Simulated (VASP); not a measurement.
Set up this calculation in VASP 6.6.1, as the native input.

| Item | Value |
| --- | --- |
| Task | single point |
| Functional | PBE |
| Potentials or basis | VASP PAW PBE potentials, release 64 (Mg, S, Zn) |
| Cutoff | 520 eV |
| k mesh | 6 × 6 × 6 |
| Occupations | gaussian, width 0.01 eV |
| Spin | no spin polarisation |
| Dipole correction | no |
| Further INCAR settings | ALGO = Normal; EDIFF = 1e-06; NBANDS = 31 |

The structure of Mg3ZnS4 lies in POSCAR:

```
Mg3ZnS4
1.0
   -2.8184785378      2.8184785378      5.6280639378
    2.8184785378     -2.8184785378      5.6280639378
    2.8184785378      2.8184785378     -5.6280639378
Mg S Zn
3 4 1
Direct
    0.7500000000      0.2500000000      0.5000000000
    0.5000000000      0.5000000000      0.0000000000
    0.2500000000      0.7500000000      0.5000000000
    0.1207126218      0.6349519402      0.0000000000
    0.8792873782      0.8792873782      0.5142393183
    0.6349519402      0.1207126218      0.0000000000
    0.3650480598      0.3650480598      0.4857606817
    0.0000000000      0.0000000000      0.0000000000
```

These files were run (other wordings do the same):

INCAR

```
SYSTEM = Mg3ZnS4
  ALGO = Normal
  EDIFF = 1E-6
  ENCUT = 520
  GGA = PE
  ISIF = 2
  ISMEAR = 0
  LASPH = .TRUE.
  LCHARG = .TRUE.
  LELF = .TRUE.
  LREAL = .FALSE.
  LVHAR = .TRUE.
  LWAVE = .FALSE.
  NBANDS = 31
  NELM = 60
  PREC = Accurate
  SIGMA = 0.01
```

KPOINTS

```
k-points
0
G
  6 6 6
  0 0 0
```

Potentials or basis: VASP PAW PBE potentials, release 64 (Mg, S, Zn).

Launch:

```sh
$ cat potpaw_PBE.64/Mg/POTCAR potpaw_PBE.64/S/POTCAR potpaw_PBE.64/Zn/POTCAR > POTCAR
$ mpirun -np 1 vasp_std > vasp.out
```

Results of the run:

* Pressure: -0.1 GPa
* Largest force: 0.018 eV/Å
* Band gap on the k mesh: 2.98 eV

It took 4 min on 1 thread of AMD EPYC 7R13 Processor (Zen 3), on a shared host, peak memory 0.45 GiB.
